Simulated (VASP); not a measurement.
Set up this calculation in VASP 6.6.1, as the native input.

```
Task                               : single point
Functional                         : HSE06
Potentials or basis                : VASP PAW PBE potentials, release 64 (Li_sv, F)
Cutoff                             : 520 eV
k mesh                             : 9 × 9 × 4
Occupations                        : gaussian, width 0.01 eV
Spin                               : no spin polarisation
Dipole correction                  : no
Grid for exact exchange (PRECFOCK) : Normal
Further INCAR settings             : ALGO = Normal; EDIFF = 1e-06; NBANDS = 18
Share of exact exchange            : 0.25
Screening parameter                : 0.2079 1/Å
```

Crystal: LiF.

```
Li F
1.0
     2.77571    0.00000    0.00000
    -1.38785    2.40383    0.00000
     0.00000    0.00000    4.74539
Li F
2 2
Direct
  0.00000 0.00000 0.00000
  0.00000 0.00000 0.50000
  0.33333 0.66667 0.25000
  0.66667 0.33333 0.75000
```

This cell differs from its parent crystal: uniaxial z strain -0.8%.

These files were run (other wordings do the same):

POSCAR

```
LiF
1.0
    2.7757075637      0.0000000000      0.0000000000
   -1.3878537819      2.4038332636      0.0000000000
    0.0000000000      0.0000000000      4.7453888275
Li F
2 2
Direct
    0.0000000000      0.0000000000      0.0000000000
    0.0000000000      0.0000000000      0.5000000000
    0.3333333333      0.6666666667      0.2500000000
    0.6666666667      0.3333333333      0.7500000000
```

INCAR.step1

```
SYSTEM = LiF
PREC = Accurate
ENCUT = 520
EDIFF = 1E-5
ISMEAR = 0
SIGMA = 0.01
LREAL = .False.
LASPH = .True.
NELM = 80
ALGO = Normal
ISIF = 2
LWAVE = .True.
LCHARG = .False.
GGA = PE
NBANDS = 18
KPAR = 2
```

INCAR.step2

```
SYSTEM = LiF
PREC = Accurate
ENCUT = 520
EDIFF = 1E-6
ISMEAR = 0
SIGMA = 0.01
LREAL = .False.
LASPH = .True.
NELM = 80
ALGO = Normal
ISIF = 2
LWAVE = .False.
LCHARG = .False.
GGA = PE
LHFCALC = .True.
HFSCREEN = 0.2079
PRECFOCK = Normal
ISTART = 1
NBANDS = 18
KPAR = 2
```

KPOINTS

```
regular mesh
0
Gamma
  9 9 4
  0 0 0
```

Potentials or basis: VASP PAW PBE potentials, release 64 (Li_sv, F).

The run is started by

```console
$ cat potpaw_PBE.64/Li_sv/POTCAR potpaw_PBE.64/F/POTCAR > POTCAR
$ cp INCAR.step1 INCAR
$ mpirun -np 2 vasp_std > vasp.out
$ cp INCAR.step2 INCAR
$ mpirun -np 2 vasp_std > vasp.out
```

Results of the run:

```json
{
  "Band gap on the k mesh": "11.63 eV"
}
```

Caveat: the cell differs from its parent crystal (uniaxial z strain -0.8%).

Run time: 36 min on 2 MPI ranks on Intel(R) Xeon(R) Platinum 8259CL CPU @ 2.50GHz (Skylake/Cascade Lake) (shared host), peak memory 0.27 GiB a rank.
